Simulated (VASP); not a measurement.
# AlN (Cmc2_1) in VASP: further runs

The runs below take AlN through relaxation of the atoms, with PBEsol.

All numbers are computed with VASP 6.6.1; they aren't measurements. Logs are shortened: lines on timing, memory, paths and dates and some standing lists are left out, and cuts for length are marked.

### Step 1. The cell of the first run

It takes space group Cmc2_1 (No. 36, orthorhombic). The conventional cell has a = 3.145 Å, b = 5.378 Å, c = 4.974 Å, α = 90.00°, β = 90.00°, γ = 90.00°. Within 2.5 Å of Al (site symmetry m) lie 4 N at 1.89 to 1.90 Å. N (site symmetry m) has 4 Al at 1.89 to 1.90 Å within 2.5 Å.

### Step 2. Relaxation of the atoms, PBEsol (strained cell)

INCAR

```
ALGO     = Normal         # electronic algorithm
EDIFF    = 1E-7           # SCF threshold, eV
EDIFFG   = -0.002         # ionic threshold
ENCUT    = 520            # plane-wave cutoff, eV
GGA      = PS             # functional
GGA_COMPAT= False        
IBRION   = 2              # ionic algorithm
ISIF     = 2              # what is computed and relaxed
ISMEAR   = 0              # smearing method
LASPH    = True           # aspherical terms in the spheres
LCHARG   = False          # write CHGCAR
LREAL    = False          # projectors in reciprocal space
LWAVE    = False          # write WAVECAR
NELM     = 120            # most SCF steps
NELMIN   = 4            
NSW      = 60             # ionic steps
PREC     = Accurate       # precision mode
SIGMA    = 0.02           # smearing width, eV
```

KPOINTS

```
k-points
0
Gamma
  8 8 4
```

POSCAR

```
AlN
1.0
    3.1449155732      0.0000000000      0.0000000000
   -1.5724577866      2.6887621164      0.0000000000
    0.0000000000      0.0000000000      4.9735310039
Al N
2 2
Direct
    0.3329399654      0.6658799308     -0.0004860971
    0.6670600346      0.3341200692      0.4995139029
    0.3320004317      0.6640008635      0.3824860971
    0.6679995683      0.3359991365      0.8824860971
```

Potentials or basis: VASP PAW PBE potentials, release 64 (Al, N).

Command:

```
cat potpaw_PBE.64/Al/POTCAR potpaw_PBE.64/N/POTCAR > POTCAR
mpirun -np 1 vasp_std > vasp.out
```

OUTCAR:

```text
EDIFF = 1E-7
   EDIFFG = -0.002
   ENCUT = 520
   GGA = PS
   IBRION = 2
   ISIF = 2
   ISMEAR = 0
   LASPH = True
   LREAL = False
   NELM = 120
   NELMIN = 4
   NSW = 60
   PREC = Accurate

 ion  position               nearest neighbor table
   1  0.333  0.666  1.000-   4 1.89   4 1.90   4 1.90   3 1.90   2 3.07   2 3.07   2 3.07   2 3.07
                             2 3.07   2 3.07
   2  0.667  0.334  0.500-   3 1.89   3 1.90   3 1.90   4 1.90   1 3.07   1 3.07   1 3.07   1 3.07
                             1 3.07   1 3.07
   3  0.332  0.664  0.382-   2 1.89   2 1.90   2 1.90   1 1.90
   4  0.668  0.336  0.882-   1 1.89   1 1.90   1 1.90   2 1.90

  Warning from LATTYP: Monoclinic adjustment (A1->A3, A2->A1, A3->A2)!
  LATTYP: Found a base centered orthorhombic cell.
 ALAT       =     3.1449155732
 B/A-ratio  =     1.7099105231
 C/A-ratio  =     1.5814513580

  Lattice vectors:

 A1 = (   1.5724577866,  -2.6887621164,   0.0000000000)
 A2 = (   1.5724577866,   2.6887621164,   0.0000000000)
 A3 = (   0.0000000000,   0.0000000000,   4.9735310039)

Analysis of symmetry for initial positions (statically):
=====================================================================
 Subroutine PRICEL returns:
 Original cell was already a primitive cell.

 Routine SETGRP: Setting up the symmetry group for a
 base centered orthorhombic supercell.

 Subroutine GETGRP returns: Found  4 space group operations
 (whereof  2 operations were pure point group operations)
 out of a pool of  8 trial point group operations.

The static configuration has the point symmetry C_1h.
 The point group associated with its full space group is C_2v.

Analysis of symmetry for dynamics (positions and initial velocities):
=====================================================================
 Subroutine PRICEL returns:
 Original cell was already a primitive cell.

 Routine SETGRP: Setting up the symmetry group for a
 base centered orthorhombic supercell.

 Subroutine GETGRP returns: Found  4 space group operations
 (whereof  2 operations were pure point group operations)
 out of a pool of  8 trial point group operations.

The dynamic configuration has the point symmetry C_1h.
 The point group associated with its full space group is C_2v.

 Subroutine INISYM returns: Found  4 space group operations
 (whereof  2 operations are pure point group operations),
 and found     1 'primitive' translations

----------------------------------------------------------------------------------------

                                     Primitive cell

  volume of cell :      42.0558

  direct lattice vectors                    reciprocal lattice vectors
     3.144915573  0.000000000  0.000000000     0.317973560  0.185959181  0.000000000
    -1.572457787  2.688762116  0.000000000     0.000000000  0.371918361  0.000000000
     0.000000000  0.000000000  4.973531004     0.000000000  0.000000000  0.201064395

  length of vectors
     3.144915573  3.114813832  4.973531004     0.368358523  0.371918361  0.201064395

  position of ions in fractional coordinates (direct lattice)
     0.332939965  0.665879931  0.999513903
     0.667060035  0.334120069  0.499513903
     0.332000432  0.664000864  0.382486097
     0.667999568  0.335999136  0.882486097

  ion indices of the primitive-cell ions
   primitive index   ion index
                 1           1
                 2           2
                 3           3
                 4           4

----------------------------------------------------------------------------------------

 KPOINTS: k-points

Automatic generation of k-mesh.
 Grid dimensions read from file:
 generate k-points for:    8    8    4

 Generating k-lattice:

  Cartesian coordinates                     Fractional coordinates (reciprocal lattice)
     0.039746695  0.023244898  0.000000000     0.125000000  0.000000000  0.000000000
     0.000000000  0.046489795  0.000000000     0.000000000  0.125000000  0.000000000
     0.000000000  0.000000000  0.050266099     0.000000000  0.000000000  0.250000000

  Length of vectors
     0.046044815  0.046489795  0.050266099

  Shift w.r.t. Gamma in fractional coordinates (k-lattice)
     0.000000000  0.000000000  0.000000000

 Subroutine IBZKPT returns following result:
 ===========================================

 Found     63 irreducible k-points:

 Following reciprocal coordinates:
            Coordinates               Weight
  0.000000  0.000000  0.000000      1.000000
  0.125000  0.000000  0.000000      4.000000
  0.250000  0.000000  0.000000      4.000000
  0.375000  0.000000  0.000000      4.000000
  0.500000  0.000000  0.000000      2.000000
  0.000000  0.125000  0.000000      2.000000
[... 16 lines left out ...]
  0.125000  0.000000  0.250000      8.000000
  0.250000  0.000000  0.250000      8.000000
 [... further k-points ...]
   k-points           NKPTS =     63   k-points in BZ     NKDIM =     63   number of bands    NBANDS=     12
   number of dos      NEDOS =    301   number of ions     NIONS =      4
   total plane-waves  NPLWV =  23040
   dimension x,y,z NGX =    24 NGY =   24 NGZ =   40
   dimension x,y,z NGXF=    48 NGYF=   48 NGZF=   80
   ions per type =               2   2
   NGX,Y,Z   is equivalent  to a cutoff of  12.69, 12.81, 13.37 a.u.
   NGXF,Y,Z  is equivalent  to a cutoff of  25.37, 25.62, 26.74 a.u.
 SYSTEM =  unknown system
   PREC   = accura    normal or accurate (medium, high low for compatibility)
   ISTART =      0    job   : 0-new  1-cont  2-samecut
   ICHARG =      2    charge: 1-file 2-atom 10-const
   ISPIN  =      1    spin polarized calculation?
   LNONCOLLINEAR =      F non collinear calculations
   LSORBIT =      F    spin-orbit coupling
   LASPH  =      T    aspherical Exc in radial PAW
   ENCUT  =  520.0 eV  38.22 Ry    6.18 a.u.   5.85  5.79  9.25*2*pi/ulx,y,z
   NELM   =    120;   NELMIN=  4; NELMDL= -5     # of ELM steps
   EDIFF  = 0.1E-06   stopping-criterion for ELM
   LREAL  =      F    real-space projection
   EDIFFG = -.2E-02   stopping-criterion for IOM
   NSW    =     60    number of steps for IOM
   IBRION =      2    ionic relax: 0-MD 1-quasi-New 2-CG
   NFREE  =      1    steps in history (QN), initial steepest desc. (CG)
   ISIF   =      2    stress and relaxation
   ISYM   =      2    0-nonsym 1-usesym 2-fastsym
   POTIM  = 0.5000    time-step for ionic-motion
   TEBEG  =    0.0;   TEEND  =   0.0 temperature during run
   PSTRESS=    0.0 pullay stress
   NELECT =      16.0000    total number of electrons
   NUPDOWN=      -1.0000    fix difference up-down
   EMIN   =  10.00;   EMAX   =-10.00  energy-range for DOS
   EFERMI =   0.00;   METHOD = LEGACY
   ISMEAR =     0;   SIGMA  =   0.02  broadening in eV -4-tet -1-fermi 0-gaus
   EFERMI_NEDOS =   21; number of points for ismear=-14 and -15
   IALGO  =     38    algorithm
   IMIX   =      4    mixing-type and parameters
     AMIX     =   0.40;   BMIX     =  1.00
     AMIX_MAG =   1.60;   BMIX_MAG =  1.00
  volume/ion in A,a.u.               =      10.51        70.95
  Fermi-wavevector in a.u.,A,eV,Ry     =   1.186241  2.241670 19.145664  1.407167
  Thomas-Fermi vector in A             =   2.322417
   LORBIT       =      0    0 simple, 1 ext, 2 COOP (PROOUT), +10 PAW based schemes
   GGA     = PS    functional components
   LHFCALC =     F    Hartree Fock is set to
   AEXX    =    0.0000 exact exchange contribution
   IVDW    =     0    specifies the selected vdW correction
   LEPSILON=     F    determine dielectric tensor
   LRPA    =     F    only Hartree local field effects (RPA)
 conjugate gradient relaxation of ions
 non-spin polarized calculation
 Gauss-broadening in eV      SIGMA  =   0.02
  energy-cutoff  :      520.00
  volume of cell :       42.06
 maximum number of plane-waves:      1143
   NGX = 11   NGY = 11   NGZ = 19

--------------------------------------- Ionic step        1  -------------------------------------------

 number of electron      15.9999998 magnetization

 Free energy of the ion-electron system (eV)
  ---------------------------------------------------
  ext. energy  EPLUGINS =         0.00000000
  ---------------------------------------------------
  free energy    TOTEN  =       -31.30838080 eV

  energy without entropy =      -31.30838080  energy(sigma->0) =      -31.30838080

------------------------ aborting loop because EDIFF is reached ----------------------------------------

  FORCE on cell =-STRESS in cart. coord.  units (eV):
  Direction    XX          YY          ZZ          XY          YZ          ZX
  --------------------------------------------------------------------------------------
  -------------------------------------------------------------------------------------
  Total       -0.8203251     -0.0340099     -0.0156958      0.0000000      0.0000000      0.0000000
  in kB      -31.2514655     -1.2956548     -0.5979535      0.0000000      0.0000000      0.0000000
  external PRESSURE =     -11.0483580 kB  Pullay stress =       0.0000000 kB
[... 61 lines left out ...]
  energy  without entropy=      -31.3083835140  energy(sigma->0) =      -31.30838351

--------------------------------------- Ionic step        3  -------------------------------------------

 number of electron      15.9999998 magnetization

 Free energy of the ion-electron system (eV)
  ---------------------------------------------------
  ext. energy  EPLUGINS =         0.00000000
  ---------------------------------------------------
  free energy    TOTEN  =       -31.30838380 eV

  energy without entropy =      -31.30838380  energy(sigma->0) =      -31.30838380

 E-fermi :   6.1293     XC(G=0): -11.0774

 val. band max:        6.0370611755   @ k =   0.0000   0.0000   0.0000
 cond. band min:      10.0736998118   @ k =   0.0000   0.0000   0.0000
 fundamental gap:      4.0366386363
 Fermi energy:         6.1293169354

 k-point     1 :       0.0000    0.0000    0.0000
  band No.  band energies     occupation
      1      -9.1286      2.00000
      2      -6.9414      2.00000
      3      -0.0036      2.00000
      4       5.0413      2.00000
      5       5.1570      2.00000
      6       5.7278      2.00000
      7       5.8087      2.00000
      8       6.0371      2.00000
      9      10.0737      0.00000
     10      12.4516      0.00000
     11      16.4889      0.00000
     12      16.8000      0.00000
[... 331 lines left out ...]
 k-point    24 :       0.2500    0.0000    0.2500
  band No.  band energies     occupation
      1      -8.1734      2.00000
      2      -6.9186      2.00000
      3       1.2022      2.00000
      4       2.7023      2.00000
      5       3.3071      2.00000
      6       4.5790      2.00000
      7       5.3835      2.00000
      8       5.4033      2.00000
      9      11.8935      0.00000
     10      13.2636      0.00000
     11      14.4367      0.00000
     12      15.7984      0.00000

 [... further k-points ...]

------------------------ aborting loop because EDIFF is reached ----------------------------------------

  FORCE on cell =-STRESS in cart. coord.  units (eV):
  Direction    XX          YY          ZZ          XY          YZ          ZX
  --------------------------------------------------------------------------------------
  -------------------------------------------------------------------------------------
  Total       -0.8260693     -0.0245557     -0.0222996      0.0000000      0.0000000      0.0000000
  in kB      -31.4702973     -0.9354834     -0.8495367      0.0000000      0.0000000      0.0000000
  external PRESSURE =     -11.0851058 kB  Pullay stress =       0.0000000 kB
[... 19 lines left out ...]
  FREE ENERGIE OF THE ION-ELECTRON SYSTEM (eV)
  ---------------------------------------------------
  free  energy   TOTEN  =       -31.3083837956 eV

  energy  without entropy=      -31.3083837956  energy(sigma->0) =      -31.30838380

 reached required accuracy - stopping structural energy minimisation
```

Run time: 77 s. Hardware: 1 thread of Oxide Virtual Turin-like, shared host; peak memory 0.14 GiB.

Results:

* Free energy: -31.3084 eV
* Energy gained by relaxing: 0.0 meV/atom
* Ionic steps: 3
* Pressure after relaxing: -1.1 GPa
* Band gap on the k mesh: 4.04 eV

Stress tensor (GPa, compression positive):
```
-3.15  0.00  0.00
 0.00 -0.09  0.00
 0.00  0.00 -0.08
```

Final structure:
```xyz
4
Lattice="3.1449 0.0000 0.0000 -1.5725 2.6888 0.0000 0.0000 0.0000 4.9735" Properties=species:S:1:pos:R:3 pbc="T T T"
Al    0.0000    1.7906    4.9710
Al    1.5725    0.8982    2.4842
N     0.0000    1.7856    1.9024
N     1.5725    0.9032    4.3892
```

Caveat: the cell differs from its parent crystal (strained cell); the PAW data sets were made with another functional, which shifts forces and pressure a little.

(Part 1 of 2 ends here.)
